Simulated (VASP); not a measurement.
Write the native input for VASP 6.6.1 that does the following.

```
Task                   : single point
Functional             : PBE
Potentials or basis    : VASP PAW PBE potentials, release 64 (Hg)
Cutoff                 : 520 eV
k mesh                 : 12 × 12 × 12
Occupations            : fermi-dirac, width 0.05 eV
Spin                   : no spin polarisation
Dipole correction      : no
Further INCAR settings : ALGO = Normal; EDIFF = 1e-06; NBANDS = 12
```

The structure of Hg lies in POSCAR:

```
Hg
1.0
    3.0623543439      0.0000000000      0.0000000000
    0.0000000000      3.0623543439      0.0000000000
    0.0000000000      0.0000000000      3.0623543439
Hg
1
Direct
    0.0000000000      0.0000000000      0.0000000000
```

The input as run:

INCAR

```
PREC     = Accurate       # precision mode
ENCUT    = 520            # plane-wave cutoff, eV
EDIFF    = 1E-6           # SCF threshold, eV
ISMEAR   = -1             # smearing method
SIGMA    = 0.05           # smearing width, eV
LREAL    = F              # projectors in reciprocal space
LASPH    = T              # aspherical terms in the spheres
NELM     = 60             # most SCF steps
ALGO     = Normal         # electronic algorithm
ISIF     = 2              # what is computed and relaxed
LWAVE    = F              # write WAVECAR
LCHARG   = F              # write CHGCAR
GGA      = PE             # functional
NBANDS   = 12             # bands
```

KPOINTS

```
Automatic mesh
0
Gamma
  12 12 12
```

Potentials or basis: VASP PAW PBE potentials, release 64 (Hg).

Launch:

```console
$ cat potpaw_PBE.64/Hg/POTCAR > POTCAR
$ mpirun -np 1 vasp_std > vasp.out
```

It gave:

- Pressure: 0.7 GPa
- Band gap on the k mesh: zero (bands 6 and 7 overlap by 5.49 eV)

Caveat: spin-orbit coupling is left out, which moves the levels of the heavy elements.

Wall time 5.7 s on 1 thread of Intel(R) Xeon(R) 6975P-C (Granite Rapids), on a shared host, peak memory 0.15 GiB.
